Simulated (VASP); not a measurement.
# Si2W (P6_222) in VASP: single point with PBEsol

Aim: the single point of Si2W with PBEsol.

Program: VASP 6.6.1. These are calculated values, not measurements. Logs are shortened: lines on timing, memory, paths and dates and some standing lists are left out, and cuts for length are marked.

### Step 1. The cell of the first run

Symmetry: P6_222, No. 180, hexagonal system. Conventional cell: a = 4.576 Å, b = 4.576 Å, c = 6.604 Å, α = 90.00°, β = 90.00°, γ = 120.00°. Within 3.4 Å of W (site symmetry 222) lie 10 Si at 2.57 to 2.66 Å and 4 W at 3.17 Å. Si (site symmetry 2) has 9 Si at 2.56 to 3.20 Å and 5 W at 2.57 to 2.66 Å within 3.4 Å.

### Step 2. Single point, PBEsol

File INCAR:

```
  PREC = Accurate
  ENCUT = 500
  EDIFF = 1E-6
  ISMEAR = 0
  SIGMA = 0.1
  LREAL = False
  LASPH = True
  NELM = 120
  ALGO = Normal
  ISIF = 2
  LWAVE = False
  LCHARG = False
  GGA = PS
  NBANDS = 43
  GGA_COMPAT = False
```

File KPOINTS:

```
Automatic mesh
0
Gamma
  10 10 7
```

File POSCAR:

```
Si2W
1.0
    4.5758722962      0.0000000000      0.0000000000
   -2.2879361481      3.9628216530      0.0000000000
    0.0000000000      0.0000000000      6.6035806077
W Si
3 6
Direct
    0.5000000000      0.0000000000      0.5000000000
    0.5000000000      0.5000000000      0.8333333333
    0.0000000000      0.5000000000      0.1666666667
    0.1638058656      0.3276117312      0.5000000000
    0.8361941344      0.1638058656      0.8333333333
    0.6723882688      0.8361941344      0.1666666667
    0.8361941344      0.6723882688      0.5000000000
    0.1638058656      0.8361941344      0.8333333333
    0.3276117312      0.1638058656      0.1666666667
```

Potentials or basis: VASP PAW PBE potentials, release 64 (W_sv, Si).

Run with:

```
cat potpaw_PBE.64/W_sv/POTCAR potpaw_PBE.64/Si/POTCAR > POTCAR
mpirun -np 1 vasp_std > vasp.out
```

OUTCAR:

```text
PREC = Accurate
   ENCUT = 500
   EDIFF = 1E-6
   ISMEAR = 0
   LREAL = False
   LASPH = True
   NELM = 120
   ISIF = 2
   GGA = PS

 ion  position               nearest neighbor table
   1  0.500  0.000  0.500-   6 2.57   9 2.57   8 2.57   5 2.57   4 2.63   7 2.63   7 2.63   4 2.63
                             4 2.66   7 2.66   2 3.17   2 3.17   3 3.17   3 3.17
   2  0.500  0.500  0.833-   4 2.57   7 2.57   6 2.57   9 2.57   8 2.63   5 2.63   8 2.63   5 2.63
                             8 2.66   5 2.66   1 3.17   1 3.17   3 3.17   3 3.17
   3  0.000  0.500  0.167-   4 2.57   7 2.57   5 2.57   8 2.57   6 2.63   9 2.63   9 2.63   6 2.63
                             6 2.66   9 2.66   1 3.17   1 3.17   2 3.17   2 3.17
   4  0.164  0.328  0.500-   5 2.56   9 2.56   3 2.57   2 2.57   7 2.60   1 2.63   1 2.63   1 2.66
                             7 2.66   7 2.66   8 3.15   6 3.15
   5  0.836  0.164  0.833-   4 2.56   6 2.56   1 2.57   3 2.57   8 2.60   2 2.63   2 2.63   2 2.66
                             8 2.66   8 2.66   7 3.15   9 3.15
   6  0.672  0.836  0.167-   7 2.56   5 2.56   1 2.57   2 2.57   9 2.60   3 2.63   3 2.63   3 2.66
                             9 2.66   9 2.66   4 3.15   8 3.15
   7  0.836  0.672  0.500-   8 2.56   6 2.56   3 2.57   2 2.57   4 2.60   1 2.63   1 2.63   1 2.66
                             4 2.66   4 2.66   5 3.15   9 3.15
   8  0.164  0.836  0.833-   7 2.56   9 2.56   1 2.57   3 2.57   5 2.60   2 2.63   2 2.63   2 2.66
                             5 2.66   5 2.66   4 3.15   6 3.15
   9  0.328  0.164  0.167-   4 2.56   8 2.56   1 2.57   2 2.57   6 2.60   3 2.63   3 2.63   3 2.66
                             6 2.66   6 2.66   7 3.15   5 3.15

  LATTYP: Found a hexagonal cell.
 ALAT       =     4.5758722962
 C/A-ratio  =     1.4431304416

  Lattice vectors:

 A1 = (   4.5758722962,   0.0000000000,   0.0000000000)
 A2 = (  -2.2879361481,   3.9628216530,   0.0000000000)
 A3 = (   0.0000000000,   0.0000000000,   6.6035806077)

Analysis of symmetry for initial positions (statically):
=====================================================================
 Subroutine PRICEL returns:
 Original cell was already a primitive cell.

 Routine SETGRP: Setting up the symmetry group for a
 hexagonal supercell.

 Subroutine GETGRP returns: Found 12 space group operations
 (whereof  4 operations were pure point group operations)
 out of a pool of 24 trial point group operations.

The static configuration has the point symmetry D_2 .
 The point group associated with its full space group is D_6 .

Analysis of symmetry for dynamics (positions and initial velocities):
=====================================================================
 Subroutine PRICEL returns:
 Original cell was already a primitive cell.

 Routine SETGRP: Setting up the symmetry group for a
 hexagonal supercell.

 Subroutine GETGRP returns: Found 12 space group operations
 (whereof  4 operations were pure point group operations)
 out of a pool of 24 trial point group operations.

The dynamic configuration has the point symmetry D_2 .
 The point group associated with its full space group is D_6 .

 Subroutine INISYM returns: Found 12 space group operations
 (whereof  4 operations are pure point group operations),
 and found     1 'primitive' translations

----------------------------------------------------------------------------------------

                                     Primitive cell

  volume of cell :     119.7451

  direct lattice vectors                    reciprocal lattice vectors
     4.575872296  0.000000000  0.000000000     0.218537567  0.126172723  0.000000000
    -2.287936148  3.962821653  0.000000000     0.000000000  0.252345447  0.000000000
     0.000000000  0.000000000  6.603580608     0.000000000  0.000000000  0.151432997

  length of vectors
     4.575872296  4.575872296  6.603580608     0.252345447  0.252345447  0.151432997

  position of ions in fractional coordinates (direct lattice)
     0.500000000  0.000000000  0.500000000
     0.500000000  0.500000000  0.833333333
     1.000000000  0.500000000  0.166666667
     0.163805866  0.327611731  0.500000000
     0.836194134  0.163805866  0.833333333
     0.672388269  0.836194134  0.166666667
     0.836194134  0.672388269  0.500000000
     0.163805866  0.836194134  0.833333333
     0.327611731  0.163805866  0.166666667

  ion indices of the primitive-cell ions
   primitive index   ion index
                 1           1
                 2           2
                 3           3
                 4           4
                 5           5
                 6           6
                 7           7
                 8           8
                 9           9

----------------------------------------------------------------------------------------

 KPOINTS: Automatic mesh

Automatic generation of k-mesh.
 Grid dimensions read from file:
 generate k-points for:   10   10    7

 Generating k-lattice:

  Cartesian coordinates                     Fractional coordinates (reciprocal lattice)
     0.021853757  0.012617272  0.000000000     0.100000000 -0.000000000  0.000000000
     0.000000000  0.025234545  0.000000000     0.000000000  0.100000000  0.000000000
     0.000000000  0.000000000  0.021633285     0.000000000  0.000000000  0.142857143

  Length of vectors
     0.025234545  0.025234545  0.021633285

  Shift w.r.t. Gamma in fractional coordinates (k-lattice)
     0.000000000  0.000000000  0.000000000

 Subroutine IBZKPT returns following result:
 ===========================================

 Found     56 irreducible k-points:

 Following reciprocal coordinates:
            Coordinates               Weight
  0.000000  0.000000  0.000000      1.000000
  0.100000  0.000000  0.000000      6.000000
  0.200000  0.000000  0.000000      6.000000
  0.300000  0.000000  0.000000      6.000000
  0.400000  0.000000  0.000000      6.000000
  0.500000  0.000000  0.000000      3.000000
[... 16 lines left out ...]
  0.300000  0.100000  0.142857     24.000000
  0.400000  0.100000  0.142857     24.000000
 [... further k-points ...]
   k-points           NKPTS =     56   k-points in BZ     NKDIM =     56   number of bands    NBANDS=     43
   number of dos      NEDOS =    301   number of ions     NIONS =      9
   total plane-waves  NPLWV =  62208
   dimension x,y,z NGX =    36 NGY =   36 NGZ =   48
   dimension x,y,z NGXF=    72 NGYF=   72 NGZF=   96
   ions per type =               3   6
   NGX,Y,Z   is equivalent  to a cutoff of  13.08, 13.08, 12.08 a.u.
   NGXF,Y,Z  is equivalent  to a cutoff of  26.16, 26.16, 24.17 a.u.
 SYSTEM =  unknown system
   PREC   = accura    normal or accurate (medium, high low for compatibility)
   ISTART =      0    job   : 0-new  1-cont  2-samecut
   ICHARG =      2    charge: 1-file 2-atom 10-const
   ISPIN  =      1    spin polarized calculation?
   LNONCOLLINEAR =      F non collinear calculations
   LSORBIT =      F    spin-orbit coupling
   LASPH  =      T    aspherical Exc in radial PAW
   ENCUT  =  500.0 eV  36.75 Ry    6.06 a.u.   8.34  8.34 12.04*2*pi/ulx,y,z
   NELM   =    120;   NELMIN=  2; NELMDL= -5     # of ELM steps
   EDIFF  = 0.1E-05   stopping-criterion for ELM
   LREAL  =      F    real-space projection
   EDIFFG = 0.1E-04   stopping-criterion for IOM
   NSW    =      0    number of steps for IOM
   IBRION =     -1    ionic relax: 0-MD 1-quasi-New 2-CG
   NFREE  =      0    steps in history (QN), initial steepest desc. (CG)
   ISIF   =      2    stress and relaxation
   ISYM   =      2    0-nonsym 1-usesym 2-fastsym
   POTIM  = 0.5000    time-step for ionic-motion
   TEBEG  =    0.0;   TEEND  =   0.0 temperature during run
   PSTRESS=    0.0 pullay stress
   NELECT =      66.0000    total number of electrons
   NUPDOWN=      -1.0000    fix difference up-down
   EMIN   =  10.00;   EMAX   =-10.00  energy-range for DOS
   EFERMI =   0.00;   METHOD = LEGACY
   ISMEAR =     0;   SIGMA  =   0.10  broadening in eV -4-tet -1-fermi 0-gaus
   EFERMI_NEDOS =   21; number of points for ismear=-14 and -15
   IALGO  =     38    algorithm
   IMIX   =      4    mixing-type and parameters
     AMIX     =   0.40;   BMIX     =  1.00
     AMIX_MAG =   1.60;   BMIX_MAG =  1.00
  volume/ion in A,a.u.               =      13.31        89.79
  Fermi-wavevector in a.u.,A,eV,Ry     =   1.342261  2.536505 24.513120  1.801664
  Thomas-Fermi vector in A             =   2.470429
   LORBIT       =      0    0 simple, 1 ext, 2 COOP (PROOUT), +10 PAW based schemes
   GGA     = PS    functional components
   LHFCALC =     F    Hartree Fock is set to
   AEXX    =    0.0000 exact exchange contribution
   IVDW    =     0    specifies the selected vdW correction
   LEPSILON=     F    determine dielectric tensor
   LRPA    =     F    only Hartree local field effects (RPA)
 non-spin polarized calculation
 Gauss-broadening in eV      SIGMA  =   0.10
  energy-cutoff  :      500.00
  volume of cell :      119.75
 maximum number of plane-waves:      3061
 NGX is ok and might be reduce to    36

 number of electron      66.0000007 magnetization

 Free energy of the ion-electron system (eV)
  ---------------------------------------------------
  ext. energy  EPLUGINS =         0.00000000
  ---------------------------------------------------
  free energy    TOTEN  =       -79.31552650 eV

  energy without entropy =      -79.31480640  energy(sigma->0) =      -79.31516645

 E-fermi :  12.6490     XC(G=0): -12.6667

 val. band max:       12.6029066903   @ k =   0.5000   0.0000   0.4286
 cond. band min:      12.6494940911   @ k =   0.5000   0.0000   0.0000
 fundamental gap:      0.0465874008
 Fermi energy:        12.6489540089

 k-point     1 :       0.0000    0.0000    0.0000
  band No.  band energies     occupation
      1     -61.6218      2.00000
      2     -61.6083      2.00000
      3     -61.6083      2.00000
      4     -26.0178      2.00000
      5     -26.0128      2.00000
      6     -26.0128      2.00000
[... 35 lines left out ...]
     42      15.6272      0.00000
     43      16.0403      0.00000

 k-point     2 :       0.1000    0.0000    0.0000
  band No.  band energies     occupation
      1     -61.6215      2.00000
      2     -61.6086      2.00000
      3     -61.6083      2.00000
      4     -26.0308      2.00000
      5     -26.0160      2.00000
      6     -26.0023      2.00000
[... 35 lines left out ...]
     42      15.5420      0.00000
     43      16.0830      0.00000

 k-point     3 :       0.2000    0.0000    0.0000
  band No.  band energies     occupation
      1     -61.6206      2.00000
      2     -61.6094      2.00000
      3     -61.6083      2.00000
      4     -26.0447      2.00000
      5     -26.0232      2.00000
      6     -25.9963      2.00000
[... 35 lines left out ...]
     42      15.7467      0.00000
     43      16.7535      0.00000

 k-point     4 :       0.3000    0.0000    0.0000
  band No.  band energies     occupation
      1     -61.6193      2.00000
      2     -61.6106      2.00000
      3     -61.6083      2.00000
      4     -26.0556      2.00000
      5     -26.0307      2.00000
      6     -25.9953      2.00000
[... 863 lines left out ...]
     42      15.8697      0.00000
     43      16.2486      0.00000

 k-point    23 :       0.3000    0.1000    0.1429
  band No.  band energies     occupation
      1     -61.6182      2.00000
      2     -61.6120      2.00000
      3     -61.6079      2.00000
      4     -26.0577      2.00000
      5     -26.0375      2.00000
      6     -26.0000      2.00000
[... 35 lines left out ...]
     42      15.8729      0.00000
     43      16.2024      0.00000

 k-point    24 :       0.4000    0.1000    0.1429
  band No.  band energies     occupation
      1     -61.6172      2.00000
      2     -61.6127      2.00000
      3     -61.6083      2.00000
      4     -26.0612      2.00000
      5     -26.0411      2.00000
      6     -26.0008      2.00000
[... 35 lines left out ...]
     42      16.1368      0.00000
     43      16.3552      0.00000

 [... further k-points ...]

------------------------ aborting loop because EDIFF is reached ----------------------------------------

  FORCE on cell =-STRESS in cart. coord.  units (eV):
  Direction    XX          YY          ZZ          XY          YZ          ZX
  --------------------------------------------------------------------------------------
  -------------------------------------------------------------------------------------
  Total        0.2398213      0.2398213      0.2853286      0.0000000     -0.0000000      0.0000000
  in kB        3.2087830      3.2087830      3.8176669      0.0000000     -0.0000000      0.0000000
  external PRESSURE =       3.4117443 kB  Pullay stress =       0.0000000 kB

 VOLUME and BASIS-vectors are now :
 -----------------------------------------------------------------------------
  energy-cutoff  :      500.00
  volume of cell :      119.75
      direct lattice vectors                 reciprocal lattice vectors
     4.575872296  0.000000000  0.000000000     0.218537567  0.126172723  0.000000000
    -2.287936148  3.962821653  0.000000000     0.000000000  0.252345447  0.000000000
     0.000000000  0.000000000  6.603580608     0.000000000  0.000000000  0.151432997

 POSITION                                       TOTAL-FORCE (eV/Angst)
 -----------------------------------------------------------------------------------
      2.28794      0.00000      3.30179         0.000000      0.000000      0.000000
      1.14397      1.98141      5.50298        -0.000000     -0.000000      0.000000
     -1.14397      1.98141      1.10060        -0.000000      0.000000     -0.000000
     -0.00000      1.29827      3.30179         0.000000     -0.002733      0.000000
      3.45154      0.64913      5.50298         0.002366     -0.001366     -0.000000
      1.16360      3.31369      1.10060         0.002366      0.001366      0.000000
      2.28794      2.66455      3.30179         0.000000      0.002733      0.000000
     -1.16360      3.31369      5.50298        -0.002366      0.001366     -0.000000
      1.12433      0.64913      1.10060        -0.002366     -0.001366     -0.000000
 -----------------------------------------------------------------------------------
    total drift:                                0.000000     -0.000000      0.000000

  FREE ENERGIE OF THE ION-ELECTRON SYSTEM (eV)
  ---------------------------------------------------
  free  energy   TOTEN  =       -79.3155264998 eV

  energy  without entropy=      -79.3148063999  energy(sigma->0) =      -79.31516645
```

It took 7.8 min on 1 thread of Oxide Virtual Turin-like, shared host; peak memory 0.33 GiB.

Results:

* Free energy: -79.3155 eV
* Pressure: 0.3 GPa
* Band gap on the k mesh: 0.05 eV (least direct gap 0.69 eV)

Forces on the atoms (eV/Å):
```
W    0.000  0.000  0.000
W    0.000  0.000  0.000
W    0.000  0.000  0.000
Si   0.000 -0.003  0.000
Si   0.002 -0.001  0.000
Si   0.002  0.001  0.000
Si   0.000  0.003  0.000
Si  -0.002  0.001  0.000
Si  -0.002 -0.001  0.000
```

Caveat: the PAW data sets were made with another functional, which shifts forces and pressure a little; spin-orbit coupling is left out, which moves the levels of the heavy elements. A k mesh can miss the band edges.
